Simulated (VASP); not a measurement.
# O (Fm-3m) in VASP: further runs

O is run at these levels: PBE; tasks: single point.

Program: VASP 6.6.1. These are calculated values, not measurements. Logs are shortened: lines on timing, memory, paths and dates and some standing lists are left out, and cuts for length are marked.

**1. The cell of the first run**

It takes space group Fm-3m (No. 225, cubic). The conventional cell has a = 3.130 Å, b = 3.130 Å, c = 3.130 Å, α = 90.00°, β = 90.00°, γ = 90.00°. Within 2.9 Å of O (site symmetry m-3m) lie 12 O at 2.21 Å.

**2. Single point, PBE (volume scaled by 0.96)**

The input, INCAR:

```
SYSTEM = O
  ALGO = Normal
  EDIFF = 1E-6
  ENCUT = 520
  GGA = PE
  ISIF = 2
  ISMEAR = -1
  LASPH = .TRUE.
  LCHARG = .FALSE.
  LREAL = .FALSE.
  LWAVE = .FALSE.
  NBANDS = 9
  NELM = 100
  PREC = Accurate
  SIGMA = 0.03
```

The input, KPOINTS:

```
k-points
0
G
  16 16 16
  0 0 0
```

The input, POSCAR:

```
O
1.0
    0.0000000000      1.5648114445      1.5648114445
    1.5648114445      0.0000000000      1.5648114445
    1.5648114445      1.5648114445      0.0000000000
O
1
Direct
    0.0000000000      0.0000000000      0.0000000000
```

Potentials or basis: VASP PAW PBE potentials, release 64 (O).

Command:

```bash
> cat potpaw_PBE.64/O/POTCAR > POTCAR
> mpirun -np 1 vasp_std > vasp.out
```

OUTCAR:

```text
SYSTEM = O
   EDIFF = 1E-6
   ENCUT = 520
   GGA = PE
   ISIF = 2
   ISMEAR = -1
   LASPH = .TRUE.
   LREAL = .FALSE.
   NELM = 100
   PREC = Accurate

 ion  position               nearest neighbor table
   1  0.000  0.000  0.000-

  LATTYP: Found a face centered cubic cell.
 ALAT       =     3.1296228890

  Lattice vectors:

 A1 = (   0.0000000000,   1.5648114445,   1.5648114445)
 A2 = (   1.5648114445,   0.0000000000,   1.5648114445)
 A3 = (   1.5648114445,   1.5648114445,   0.0000000000)

Analysis of symmetry for initial positions (statically):
=====================================================================
 Subroutine PRICEL returns:
 Original cell was already a primitive cell.

 Routine SETGRP: Setting up the symmetry group for a
 face centered cubic supercell.

 Subroutine GETGRP returns: Found 48 space group operations
 (whereof 48 operations were pure point group operations)
 out of a pool of 48 trial point group operations.

The static configuration has the point symmetry O_h .

Analysis of symmetry for dynamics (positions and initial velocities):
=====================================================================
 Subroutine PRICEL returns:
 Original cell was already a primitive cell.

 Routine SETGRP: Setting up the symmetry group for a
 face centered cubic supercell.

 Subroutine GETGRP returns: Found 48 space group operations
 (whereof 48 operations were pure point group operations)
 out of a pool of 48 trial point group operations.

The dynamic configuration has the point symmetry O_h .

 Subroutine INISYM returns: Found 48 space group operations
 (whereof 48 operations are pure point group operations),
 and found     1 'primitive' translations

----------------------------------------------------------------------------------------

                                     Primitive cell

  volume of cell :       7.6633

  direct lattice vectors                    reciprocal lattice vectors
     0.000000000  1.564811445  1.564811445    -0.319527315  0.319527315  0.319527315
     1.564811445  0.000000000  1.564811445     0.319527315 -0.319527315  0.319527315
     1.564811445  1.564811445  0.000000000     0.319527315  0.319527315 -0.319527315

  length of vectors
     2.212977567  2.212977567  2.212977567     0.553437545  0.553437545  0.553437545

  position of ions in fractional coordinates (direct lattice)
     0.000000000  0.000000000  0.000000000

  ion indices of the primitive-cell ions
   primitive index   ion index
                 1           1

----------------------------------------------------------------------------------------

 KPOINTS: k-points

Automatic generation of k-mesh.
 Grid dimensions read from file:
 generate k-points for:   16   16   16

 Generating k-lattice:

  Cartesian coordinates                     Fractional coordinates (reciprocal lattice)
    -0.019970457  0.019970457  0.019970457     0.062500000  0.000000000  0.000000000
     0.019970457 -0.019970457  0.019970457     0.000000000  0.062500000  0.000000000
     0.019970457  0.019970457 -0.019970457     0.000000000  0.000000000  0.062500000

  Length of vectors
     0.034589847  0.034589847  0.034589847

  Shift w.r.t. Gamma in fractional coordinates (k-lattice)
     0.000000000  0.000000000  0.000000000

 Subroutine IBZKPT returns following result:
 ===========================================

 Found    145 irreducible k-points:

 Following reciprocal coordinates:
            Coordinates               Weight
  0.000000  0.000000  0.000000      1.000000
  0.062500  0.000000  0.000000      8.000000
  0.125000  0.000000  0.000000      8.000000
  0.187500  0.000000  0.000000      8.000000
  0.250000  0.000000  0.000000      8.000000
  0.312500  0.000000  0.000000      8.000000
[... 16 lines left out ...]
 -0.125000  0.062500  0.000000     24.000000
 -0.062500  0.062500  0.000000     12.000000
 [... further k-points ...]
   k-points           NKPTS =    145   k-points in BZ     NKDIM =    145   number of bands    NBANDS=      9
   number of dos      NEDOS =    301   number of ions     NIONS =      1
   total plane-waves  NPLWV =   4096
   dimension x,y,z NGX =    16 NGY =   16 NGZ =   16
   dimension x,y,z NGXF=    32 NGYF=   32 NGZF=   32
   ions per type =               1
   NGX,Y,Z   is equivalent  to a cutoff of  12.02, 12.02, 12.02 a.u.
   NGXF,Y,Z  is equivalent  to a cutoff of  24.04, 24.04, 24.04 a.u.
 SYSTEM =  O
   PREC   = accura    normal or accurate (medium, high low for compatibility)
   ISTART =      0    job   : 0-new  1-cont  2-samecut
   ICHARG =      2    charge: 1-file 2-atom 10-const
   ISPIN  =      1    spin polarized calculation?
   LNONCOLLINEAR =      F non collinear calculations
   LSORBIT =      F    spin-orbit coupling
   LASPH  =      T    aspherical Exc in radial PAW
   ENCUT  =  520.0 eV  38.22 Ry    6.18 a.u.   4.11  4.11  4.11*2*pi/ulx,y,z
   NELM   =    100;   NELMIN=  2; NELMDL= -5     # of ELM steps
   EDIFF  = 0.1E-05   stopping-criterion for ELM
   LREAL  =      F    real-space projection
   EDIFFG = 0.1E-04   stopping-criterion for IOM
   NSW    =      0    number of steps for IOM
   IBRION =     -1    ionic relax: 0-MD 1-quasi-New 2-CG
   NFREE  =      0    steps in history (QN), initial steepest desc. (CG)
   ISIF   =      2    stress and relaxation
   ISYM   =      2    0-nonsym 1-usesym 2-fastsym
   POTIM  = 0.5000    time-step for ionic-motion
   TEBEG  =    0.0;   TEEND  =   0.0 temperature during run
   PSTRESS=    0.0 pullay stress
   NELECT =       6.0000    total number of electrons
   NUPDOWN=      -1.0000    fix difference up-down
   EMIN   =  10.00;   EMAX   =-10.00  energy-range for DOS
   EFERMI =   0.00;   METHOD = LEGACY
   ISMEAR =    -1;   SIGMA  =   0.03  broadening in eV -4-tet -1-fermi 0-gaus
   EFERMI_NEDOS =   21; number of points for ismear=-14 and -15
   IALGO  =     38    algorithm
   IMIX   =      4    mixing-type and parameters
     AMIX     =   0.40;   BMIX     =  1.00
     AMIX_MAG =   1.60;   BMIX_MAG =  1.00
  volume/ion in A,a.u.               =       7.66        51.71
  Fermi-wavevector in a.u.,A,eV,Ry     =   1.508875  2.851360 30.976431  2.276703
  Thomas-Fermi vector in A             =   2.619271
   LORBIT       =      0    0 simple, 1 ext, 2 COOP (PROOUT), +10 PAW based schemes
   GGA     = PE    functional components
   LHFCALC =     F    Hartree Fock is set to
   AEXX    =    0.0000 exact exchange contribution
   IVDW    =     0    specifies the selected vdW correction
   LEPSILON=     F    determine dielectric tensor
   LRPA    =     F    only Hartree local field effects (RPA)
 non-spin polarized calculation
  energy-cutoff  :      520.00
  volume of cell :        7.66
 maximum number of plane-waves:       216
   NGX =  9   NGY =  9   NGZ =  9

 number of electron       5.9999994 magnetization

 Free energy of the ion-electron system (eV)
  ---------------------------------------------------
  ext. energy  EPLUGINS =         0.00000000
  ---------------------------------------------------
  free energy    TOTEN  =        -2.28371775 eV

  energy without entropy =       -2.28081686  energy(sigma->0) =       -2.28226730

 E-fermi :   2.4316     XC(G=0): -12.3179

 val. band max:        2.4298141853   @ k =  -0.3750   0.1250   0.0000
 cond. band min:       2.4415534304   @ k =   0.1875   0.1250   0.0000
 fundamental gap:      0.0117392451
 Fermi energy:         2.4316235696

 k-point     1 :       0.0000    0.0000    0.0000
  band No.  band energies     occupation
      1     -19.0954      2.00000
      2       4.3880      0.00000
      3       4.3880      0.00000
      4       4.3880      0.00000
      5      21.4019      0.00000
      6      37.5138      0.00000
      7      37.5138      0.00000
      8      37.5138      0.00000
      9      42.3213      0.00000

 k-point     2 :       0.0625    0.0000    0.0000
  band No.  band energies     occupation
      1     -18.9777      2.00000
      2       4.0615      0.00000
      3       4.3535      0.00000
      4       4.3535      0.00000
      5      21.6111      0.00000
      6      35.9557      0.00000
      7      37.6544      0.00000
      8      37.6544      0.00000
      9      44.0698      0.00000

 k-point     3 :       0.1250    0.0000    0.0000
  band No.  band energies     occupation
      1     -18.6302      2.00000
      2       3.1429      0.00000
      3       4.2564      0.00000
      4       4.2564      0.00000
      5      22.1738      0.00000
      6      33.5607      0.00000
      7      37.9452      0.00000
      8      37.9452      0.00000
      9      45.6401      0.00000

 k-point     4 :       0.1875    0.0000    0.0000
  band No.  band energies     occupation
      1     -18.0676      2.00000
      2       1.7858      2.00000
      3       4.1147      0.00000
      4       4.1147      0.00000
      5      22.9273      0.00000
      6      31.4638      0.00000
      7      37.9682      0.00000
      8      37.9682      0.00000
      9      44.3452      0.00000
[... 205 lines left out ...]
 k-point    22 :      -0.1875    0.0625    0.0000
  band No.  band energies     occupation
      1     -17.7392      2.00000
      2       1.2382      2.00000
      3       3.6926      0.00000
      4       4.1770      0.00000
      5      23.3178      0.00000
      6      30.7488      0.00000
      7      36.5545      0.00000
      8      38.3597      0.00000
      9      42.7150      0.00000

 k-point    23 :      -0.1250    0.0625    0.0000
  band No.  band energies     occupation
      1     -18.3642      2.00000
      2       2.6365      0.00216
      3       3.9110      0.00000
      4       4.3011      0.00000
      5      22.5595      0.00000
      6      32.5143      0.00000
      7      37.2543      0.00000
      8      38.4643      0.00000
      9      43.1099      0.00000

 k-point    24 :      -0.0625    0.0625    0.0000
  band No.  band energies     occupation
      1     -18.7835      2.00000
      2       3.6260      0.00000
      3       4.1451      0.00000
      4       4.3641      0.00000
      5      21.9357      0.00000
      6      34.4795      0.00000
      7      37.5677      0.00000
      8      37.9829      0.00000
      9      45.0047      0.00000

 [... further k-points ...]
[... 5 lines left out ...]
  --------------------------------------------------------------------------------------
  -------------------------------------------------------------------------------------
  Total        0.2789254      0.2789254      0.2789254     -0.0000000     -0.0000000     -0.0000000
  in kB       58.3153115     58.3153115     58.3153115     -0.0000000     -0.0000000     -0.0000000
  external PRESSURE =      58.3153115 kB  Pullay stress =       0.0000000 kB

 VOLUME and BASIS-vectors are now :
 -----------------------------------------------------------------------------
  energy-cutoff  :      520.00
  volume of cell :        7.66
      direct lattice vectors                 reciprocal lattice vectors
     0.000000000  1.564811445  1.564811445    -0.319527315  0.319527315  0.319527315
     1.564811445  0.000000000  1.564811445     0.319527315 -0.319527315  0.319527315
     1.564811445  1.564811445  0.000000000     0.319527315  0.319527315 -0.319527315

 POSITION                                       TOTAL-FORCE (eV/Angst)
 -----------------------------------------------------------------------------------
      0.00000      0.00000      0.00000        -0.000000     -0.000000     -0.000000
 -----------------------------------------------------------------------------------
    total drift:                                0.000000     -0.000000     -0.000000

  FREE ENERGIE OF THE ION-ELECTRON SYSTEM (eV)
  ---------------------------------------------------
  free  energy   TOTEN  =        -2.2837177456 eV

  energy  without entropy=       -2.2808168616  energy(sigma->0) =       -2.28226730
```

Run time: 3.8 s. Hardware: 1 thread of AMD EPYC 9R14 (Zen 4), shared host; peak memory 0.08 GiB.

What came out:

| Property | Result |
| --- | --- |
| Free energy | -2.2837 eV |
| Pressure | 5.8 GPa |
| Band gap on the k mesh | zero (band 3 reaches 4.39 eV, above the bottom of band 4 at 0.82 eV) |

Levels at points of the mesh, in eV from the Fermi level:
```csv
k point,band 1,band 2,band 3,band 4,band 5,band 6,band 7
"(0.00, 0.00, 0.00)",-21.53,1.96,1.96,1.96,18.97,35.08,35.08
"(0.50, 0.00, 0.00)",-16.99,-7.04,1.12,1.12,22.07,25.55,32.63
"(0.50, 0.50, 0.00)",-15.47,-5.93,-0.78,-0.78,17.23,22.05,30.24
```

**3. Single point, PBE (volume scaled by 0.98)**

The input, INCAR:

```
ALGO     = Normal         # electronic algorithm
EDIFF    = 1E-6           # SCF threshold, eV
ENCUT    = 520            # plane-wave cutoff, eV
GGA      = PE             # functional
ISIF     = 2              # what is computed and relaxed
ISMEAR   = -1             # smearing method
LASPH    = True           # aspherical terms in the spheres
LCHARG   = False          # write CHGCAR
LREAL    = False          # projectors in reciprocal space
LWAVE    = False          # write WAVECAR
NBANDS   = 9              # bands
NELM     = 60             # most SCF steps
PREC     = Accurate       # precision mode
SIGMA    = 0.03           # smearing width, eV
```

The input, KPOINTS:

```
k-points
0
Gamma
  16 16 16
```

The input, POSCAR:

```
O
1.0
    0.0000000000      1.5756035886      1.5756035886
    1.5756035886      0.0000000000      1.5756035886
    1.5756035886      1.5756035886      0.0000000000
O
1
Direct
    0.0000000000      0.0000000000      0.0000000000
```

Potentials or basis: VASP PAW PBE potentials, release 64 (O).

Command:

```bash
> cat potpaw_PBE.64/O/POTCAR > POTCAR
> mpirun -np 1 vasp_std > vasp.out
```

It took 5.1 s on 1 thread of AMD EPYC 9R14 (Zen 4), shared host; peak memory 0.09 GiB.

It converged, with:

| Quantity | Value |
| --- | --- |
| Free energy | -2.2884 eV |
| Pressure | 2.5 GPa |
| Band gap on the k mesh | zero (band 3 reaches 4.07 eV, above the bottom of band 4 at 0.61 eV) |

Levels at points of the mesh, in eV from the Fermi level:
```
           k point  band 1  band 2  band 3  band 4  band 5  band 6  band 7  band 8
(0.00, 0.00, 0.00)  -21.30    1.90    1.90    1.90   18.60   34.82   34.82   34.82
(0.50, 0.00, 0.00)  -16.92   -6.85    1.09    1.09   21.85   25.23   32.40   32.40
(0.50, 0.50, 0.00)  -15.46   -5.76   -0.75   -0.75   17.17   21.97   29.82   40.25
```
